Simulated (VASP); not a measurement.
# WS2 (Fm-3m) in VASP: a series of runs

WS2 is run at these levels: LDA+U; tasks: single point.

Program: VASP 6.6.1. These are calculated values, not measurements. Logs are shortened: lines on timing, memory, paths and dates and some standing lists are left out, and cuts for length are marked.

### 1 The cell of the first run

It takes space group Fm-3m (No. 225, cubic). Conventional cell: a = 6.016 Å, b = 6.016 Å, c = 6.016 Å, α = 90.00°, β = 90.00°, γ = 90.00°. W (site symmetry m-3m) has 8 S at 2.60 Å within 3.4 Å. S (site symmetry -43m) has 4 W at 2.60 Å and 6 S at 3.01 Å within 3.4 Å.

### 2 Single point, LDA+U, collinear spin

Contents of INCAR:

```
  ALGO = Normal
  EDIFF = 1E-6
  ENCUT = 500
  GGA_COMPAT = F
  ISIF = 2
  ISMEAR = 0
  ISPIN = 2
  LASPH = T
  LCHARG = T
  LDAU = T
  LDAUJ = 0.5 0
  LDAUL = 2 -1
  LDAUPRINT = 1
  LDAUTYPE = 1
  LDAUU = 7 0
  LELF = T
  LMAXMIX = 4
  LORBIT = 11
  LREAL = F
  LVHAR = T
  LWAVE = F
  MAGMOM = 1.53 -0.1 -0.1
  NBANDS = 24
  NELM = 200
  PREC = Accurate
  SIGMA = 0.05
```

Contents of KPOINTS:

```
k-points
0
Gamma
  6 6 6
```

Contents of POSCAR:

```
WS2
1.0
    0.0000000000      3.0079352200      3.0079352200
    3.0079352200      0.0000000000      3.0079352200
    3.0079352200      3.0079352200      0.0000000000
W S
1 2
Direct
    0.0000000000      0.0000000000      0.0000000000
    0.2500000000      0.2500000000      0.2500000000
    0.7500000000      0.7500000000      0.7500000000
```

Potentials or basis: VASP PAW LDA potentials, release 64 (W_sv, S).

Run with:

```
cat potpaw_LDA.64/W_sv/POTCAR potpaw_LDA.64/S/POTCAR > POTCAR
mpirun -np 1 vasp_std > vasp.out
```

OUTCAR:

```text
EDIFF = 1E-6
   ENCUT = 500
   ISIF = 2
   ISMEAR = 0
   ISPIN = 2
   LASPH = T
   LORBIT = 11
   LREAL = F
   NELM = 200
   PREC = Accurate

 ion  position               nearest neighbor table
   1  0.000  0.000  0.000-   3 2.60   3 2.60   3 2.60   2 2.60   3 2.60   2 2.60   2 2.60   2 2.60

   2  0.250  0.250  0.250-   1 2.60   1 2.60   1 2.60   1 2.60
   3  0.750  0.750  0.750-   1 2.60   1 2.60   1 2.60   1 2.60

  LATTYP: Found a face centered cubic cell.
 ALAT       =     6.0158704400

  Lattice vectors:

 A1 = (   0.0000000000,   3.0079352200,   3.0079352200)
 A2 = (   3.0079352200,   0.0000000000,   3.0079352200)
 A3 = (   3.0079352200,   3.0079352200,   0.0000000000)

Analysis of symmetry for initial positions (statically):
=====================================================================
 Subroutine PRICEL returns:
 Original cell was already a primitive cell.

 Routine SETGRP: Setting up the symmetry group for a
 face centered cubic supercell.

 Subroutine GETGRP returns: Found 48 space group operations
 (whereof 48 operations were pure point group operations)
 out of a pool of 48 trial point group operations.

The static configuration has the point symmetry O_h .

Analysis of symmetry for dynamics (positions and initial velocities):
=====================================================================
 Subroutine PRICEL returns:
 Original cell was already a primitive cell.

 Routine SETGRP: Setting up the symmetry group for a
 face centered cubic supercell.

 Subroutine GETGRP returns: Found 48 space group operations
 (whereof 48 operations were pure point group operations)
 out of a pool of 48 trial point group operations.

The dynamic configuration has the point symmetry O_h .

Analysis of structural, dynamic, and magnetic symmetry:
=====================================================================
 Subroutine PRICEL returns:
 Original cell was already a primitive cell.

 Routine SETGRP: Setting up the symmetry group for a
 face centered cubic supercell.

 Subroutine GETGRP returns: Found 48 space group operations
 (whereof 48 operations were pure point group operations)
 out of a pool of 48 trial point group operations.

The overall configuration has the point symmetry O_h .

[... 161 lines left out ...]
  o =  0.2825  v =  0.0000 -0.8990  0.0000  0.4379  0.0000  0.0000  0.0000  0.0000  0.0000  0.0000      0.0000  0.0000  0.0000  0.0000  0.0000  0.0000  0.0000  0.0000  0.0000  0.0000
  o =  0.2825  v =  1.0000  0.0000  0.0000  0.0000  0.0000  0.0000  0.0000  0.0000  0.0000  0.0000      0.0000  0.0000  0.0000  0.0000  0.0000  0.0000  0.0000  0.0000  0.0000  0.0000
  o =  0.7729  v =  0.0000  0.0000  0.9987  0.0000 -0.0515  0.0000  0.0000  0.0000  0.0000  0.0000      0.0000  0.0000  0.0000  0.0000  0.0000  0.0000  0.0000  0.0000  0.0000  0.0000
  o =  0.7729  v =  0.0000  0.0000  0.0515  0.0000  0.9987  0.0000  0.0000  0.0000  0.0000  0.0000      0.0000  0.0000  0.0000  0.0000  0.0000  0.0000  0.0000  0.0000  0.0000  0.0000

 number of electron      26.0000001 magnetization       1.9642134

 Free energy of the ion-electron system (eV)
  ---------------------------------------------------
  ext. energy  EPLUGINS =         0.00000000
  ---------------------------------------------------
  free energy    TOTEN  =       -18.10307120 eV

  energy without entropy =      -18.10221839  energy(sigma->0) =      -18.10264480

 E-fermi :   7.8865     XC(G=0): -11.2214

 val. band max:        7.8479711646   @ k =   0.3333   0.3333   0.0000
 cond. band min:       8.0849248481   @ k =   0.5000   0.5000   0.0000
 fundamental gap:      0.2369536835
 Fermi energy:         7.8865116193

 spin component 1

 k-point     1 :       0.0000    0.0000    0.0000
  band No.  band energies     occupation
      1     -67.9711      1.00000
      2     -32.4187      1.00000
      3     -32.4187      1.00000
      4     -32.4187      1.00000
      5      -7.8380      1.00000
      6      -3.3659      1.00000
[... 421 lines left out ...]
     23      18.7835      0.00000
     24      20.0979      0.00000
 Fermi energy:         7.8865116193

 spin component 2

 k-point     1 :       0.0000    0.0000    0.0000
  band No.  band energies     occupation
      1     -67.2392      1.00000
      2     -31.4878      1.00000
      3     -31.4878      1.00000
      4     -31.4878      1.00000
      5      -7.7410      1.00000
      6      -3.3860      1.00000
[... 421 lines left out ...]
     23      19.0258      0.00000
     24      20.7032      0.00000

------------------------ aborting loop because EDIFF is reached ----------------------------------------

  FORCE on cell =-STRESS in cart. coord.  units (eV):
  Direction    XX          YY          ZZ          XY          YZ          ZX
  --------------------------------------------------------------------------------------
  -------------------------------------------------------------------------------------
  Total       -1.1640381     -1.1640381     -1.1640381     -0.0000000      0.0000000      0.0000000
  in kB      -34.2643391    -34.2643391    -34.2643391     -0.0000000      0.0000000      0.0000000
  external PRESSURE =     -34.2643391 kB  Pullay stress =       0.0000000 kB

 VOLUME and BASIS-vectors are now :
 -----------------------------------------------------------------------------
  energy-cutoff  :      500.00
  volume of cell :       54.43
      direct lattice vectors                 reciprocal lattice vectors
     0.000000000  3.007935220  3.007935220    -0.166226984  0.166226984  0.166226984
     3.007935220  0.000000000  3.007935220     0.166226984 -0.166226984  0.166226984
     3.007935220  3.007935220  0.000000000     0.166226984  0.166226984 -0.166226984

 POSITION                                       TOTAL-FORCE (eV/Angst)
 -----------------------------------------------------------------------------------
      0.00000      0.00000      0.00000         0.000000      0.000000      0.000000
      1.50397      1.50397      1.50397        -0.000000     -0.000000     -0.000000
      4.51190      4.51190      4.51190         0.000000      0.000000      0.000000
 -----------------------------------------------------------------------------------
    total drift:                                0.000000     -0.000000      0.000000

  FREE ENERGIE OF THE ION-ELECTRON SYSTEM (eV)
  ---------------------------------------------------
  free  energy   TOTEN  =       -18.1030711972 eV

  energy  without entropy=      -18.1022183937  energy(sigma->0) =      -18.10264480

 total charge

# of ion       s       p       d       tot
------------------------------------------
    1        2.316   6.232   3.071  11.619
    2        1.345   2.386   0.000   3.731
    3        1.345   2.386   0.000   3.731
--------------------------------------------------
tot          5.006  11.003   3.071  19.081

 magnetization (x)

# of ion       s       p       d       tot
------------------------------------------
    1        0.032   0.033   1.658   1.723
    2       -0.004  -0.045   0.000  -0.049
    3       -0.004  -0.045   0.000  -0.049
--------------------------------------------------
tot          0.024  -0.056   1.658   1.626
```

OSZICAR:

```text
N       E                     dE             d eps       ncg     rms          rms(c)
DAV:   1     0.191344558895E+03    0.19134E+03   -0.11869E+04  1536   0.102E+03
DAV:   2    -0.924197645104E+01   -0.20059E+03   -0.19177E+03  1792   0.293E+02
DAV:   3    -0.189633343167E+02   -0.97214E+01   -0.96034E+01  1920   0.604E+01
DAV:   4    -0.190866951063E+02   -0.12336E+00   -0.12331E+00  1712   0.744E+00
DAV:   5    -0.190885965728E+02   -0.19015E-02   -0.19014E-02  1992   0.970E-01    0.183E+01
DAV:   6    -0.179180608489E+02    0.11705E+01   -0.13373E+01  1608   0.179E+01    0.823E+00
DAV:   7    -0.180741533977E+02   -0.15609E+00   -0.11623E+00  1640   0.579E+00    0.533E+00
DAV:   8    -0.180880748548E+02   -0.13921E-01   -0.93287E-02  1784   0.176E+00    0.160E+00
DAV:   9    -0.181019864539E+02   -0.13912E-01   -0.17643E-02  1776   0.651E-01    0.522E-01
DAV:  10    -0.181022159781E+02   -0.22952E-03   -0.16467E-03  1800   0.180E-01    0.127E-01
DAV:  11    -0.181027767906E+02   -0.56081E-03   -0.49527E-04  1776   0.104E-01    0.701E-02
DAV:  12    -0.181030515586E+02   -0.27477E-03   -0.33521E-04  1832   0.844E-02    0.277E-02
DAV:  13    -0.181030695384E+02   -0.17980E-04   -0.26845E-05  1768   0.276E-02    0.158E-02
DAV:  14    -0.181030706419E+02   -0.11035E-05   -0.48604E-06  1424   0.874E-03    0.488E-03
DAV:  15    -0.181030711972E+02   -0.55534E-06   -0.97493E-07   992   0.488E-03
   1 F= -.18103071E+02 E0= -.18102645E+02  d E =-.852804E-03  mag=     1.9642
```

Wall time 34 s (1 thread of Intel Xeon 8481C, shared host); peak memory 0.18 GiB.

Results:

```yaml
Free_energy: -18.1031 eV
Pressure: -3.4 GPa
Band_gap_on_the_k_mesh: zero (filled and empty bands overlap)
Net_moment: 1.96 μB per cell
Site_moments: W +1.72; S -0.05 μB
Valence_electrons_inside_the_program's_atomic_spheres: W 11.62; S 3.73
```

Levels at points of the mesh, in eV from the Fermi level:
Spin up:
```
           k point  band 10  band 11  band 12  band 13  band 14  band 15  band 16  band 17  band 18  band 19
(0.00, 0.00, 0.00)    -3.95    -3.95    -1.25    -1.25    -1.25     3.62     3.75     3.75     3.75     4.09
(0.50, 0.00, 0.00)    -3.67    -3.60    -3.60    -2.93    -2.93     1.26     3.23     3.23     5.81     6.08
(0.50, 0.50, 0.00)    -3.61    -3.27    -2.91    -2.91     0.20     1.40     2.97     2.97     3.51     6.51
```
Spin down:
```
           k point  band 9  band 10  band 11  band 12  band 13  band 14  band 15  band 16
(0.00, 0.00, 0.00)   -6.04    -1.20    -1.20    -1.20     0.58     0.58     4.09     4.11
(0.50, 0.00, 0.00)   -4.72    -3.60    -3.51    -3.51     0.95     0.95     2.10     4.91
(0.50, 0.50, 0.00)   -5.51    -2.43    -2.43    -0.55     0.21     2.22     2.28     3.43
```

Eigenvalues of the final occupation matrices:
| site | spin | trace | eigenvalues |
| --- | --- | --- | --- |
| site 1 d | 1 | 2.39 | 0.28 0.28 0.28 0.77 0.77 |
| site 1 d | 2 | 0.72 | 0.04 0.04 0.21 0.21 0.21 |

Caveat: the cell stands under tension; spin-orbit coupling is left out, which moves the levels of the heavy elements.

### 3 Single point, LDA+U, collinear spin

Contents of INCAR:

```
PREC = Accurate
ENCUT = 500
EDIFF = 1E-6
ISMEAR = 0
SIGMA = 0.05
LREAL = False
LASPH = True
NELM = 200
ALGO = Normal
ISIF = 2
LWAVE = False
LCHARG = False
ISPIN = 2
MAGMOM = 0.5 0 0
LORBIT = 11
NUPDOWN = 0.5
LMAXMIX = 4
LDAU = True
LDAUTYPE = 1
LDAUL = 2 -1
LDAUU = 7 0
LDAUJ = 0.5 0
LDAUPRINT = 1
NBANDS = 24
GGA_COMPAT = False
```

Contents of KPOINTS:

```
Automatic mesh
0
Gamma
  6 6 6
```

POSCAR is that of step 2.

Potentials or basis: VASP PAW LDA potentials, release 64 (W_sv, S).

Run with:

```
cat potpaw_LDA.64/W_sv/POTCAR potpaw_LDA.64/S/POTCAR > POTCAR
mpirun -np 1 vasp_std > vasp.out
```

OUTCAR:

```text
PREC = Accurate
   ENCUT = 500
   EDIFF = 1E-6
   ISMEAR = 0
   LREAL = False
   LASPH = True
   NELM = 200
   ISIF = 2
   ISPIN = 2
   LORBIT = 11
   NUPDOWN = 0.5

 ion  position               nearest neighbor table
   1  0.000  0.000  0.000-   3 2.60   3 2.60   3 2.60   2 2.60   3 2.60   2 2.60   2 2.60   2 2.60

   2  0.250  0.250  0.250-   1 2.60   1 2.60   1 2.60   1 2.60
   3  0.750  0.750  0.750-   1 2.60   1 2.60   1 2.60   1 2.60

  LATTYP: Found a face centered cubic cell.
 ALAT       =     6.0158704400

  Lattice vectors:

 A1 = (   0.0000000000,   3.0079352200,   3.0079352200)
 A2 = (   3.0079352200,   0.0000000000,   3.0079352200)
 A3 = (   3.0079352200,   3.0079352200,   0.0000000000)

Analysis of symmetry for initial positions (statically):
=====================================================================
 Subroutine PRICEL returns:
 Original cell was already a primitive cell.

[... 664 lines left out ...]
      6      -3.8148      1.00000
[... 421 lines left out ...]
     23      18.8202      0.00000
     24      20.4105      0.00000

------------------------ aborting loop because EDIFF is reached ----------------------------------------

  FORCE on cell =-STRESS in cart. coord.  units (eV):
  Direction    XX          YY          ZZ          XY          YZ          ZX
  --------------------------------------------------------------------------------------
  -------------------------------------------------------------------------------------
  Total       -2.8881829     -2.8881829     -2.8881829      0.0000000      0.0000000      0.0000000
  in kB      -85.0158395    -85.0158395    -85.0158395      0.0000000      0.0000000      0.0000000
  external PRESSURE =     -85.0158395 kB  Pullay stress =       0.0000000 kB

 VOLUME and BASIS-vectors are now :
 -----------------------------------------------------------------------------
  energy-cutoff  :      500.00
  volume of cell :       54.43
      direct lattice vectors                 reciprocal lattice vectors
     0.000000000  3.007935220  3.007935220    -0.166226984  0.166226984  0.166226984
     3.007935220  0.000000000  3.007935220     0.166226984 -0.166226984  0.166226984
     3.007935220  3.007935220  0.000000000     0.166226984  0.166226984 -0.166226984

 POSITION                                       TOTAL-FORCE (eV/Angst)
 -----------------------------------------------------------------------------------
      0.00000      0.00000      0.00000        -0.000000     -0.000000     -0.000000
      1.50397      1.50397      1.50397        -0.000000      0.000000      0.000000
      4.51190      4.51190      4.51190         0.000000     -0.000000     -0.000000
 -----------------------------------------------------------------------------------
    total drift:                                0.000000     -0.000000      0.000000

  FREE ENERGIE OF THE ION-ELECTRON SYSTEM (eV)
  ---------------------------------------------------
  free  energy   TOTEN  =       -16.8510920774 eV

  energy  without entropy=      -16.8448321596  energy(sigma->0) =      -16.84796212

 total charge

# of ion       s       p       d       tot
------------------------------------------
    1        2.333   6.212   3.116  11.661
    2        1.349   2.314   0.000   3.663
    3        1.349   2.314   0.000   3.663
--------------------------------------------------
tot          5.032  10.841   3.116  18.988

 magnetization (x)

# of ion       s       p       d       tot
------------------------------------------
    1        0.002   0.006   1.005   1.013
    2       -0.010  -0.193   0.000  -0.203
    3       -0.010  -0.193   0.000  -0.203
--------------------------------------------------
tot         -0.018  -0.381   1.005   0.606
```

Run time: 24 s. Hardware: 1 thread of Intel Xeon 8481C, shared host; peak memory 0.18 GiB.

What came out:

* Free energy: -16.8511 eV
* Pressure: -8.5 GPa
* Net moment: 0.50 μB per cell
* Site moments: W +1.01; S -0.20 μB
* Valence electrons inside the program's atomic spheres: W 11.66; S 3.66

Eigenvalues of the final occupation matrices:
```
    site  spin  trace               eigenvalues
site 1 d     1   2.09  0.24 0.24 0.24 0.69 0.69
site 1 d     2   1.07  0.20 0.20 0.23 0.23 0.23
```

Caveat: the cell stands under tension; spin-orbit coupling is left out, which moves the levels of the heavy elements; the total moment is fixed, so each spin has its own Fermi level and the state may be an excited one.

The gap in the log of VASP goes by the Fermi energy; the results here count the filled bands.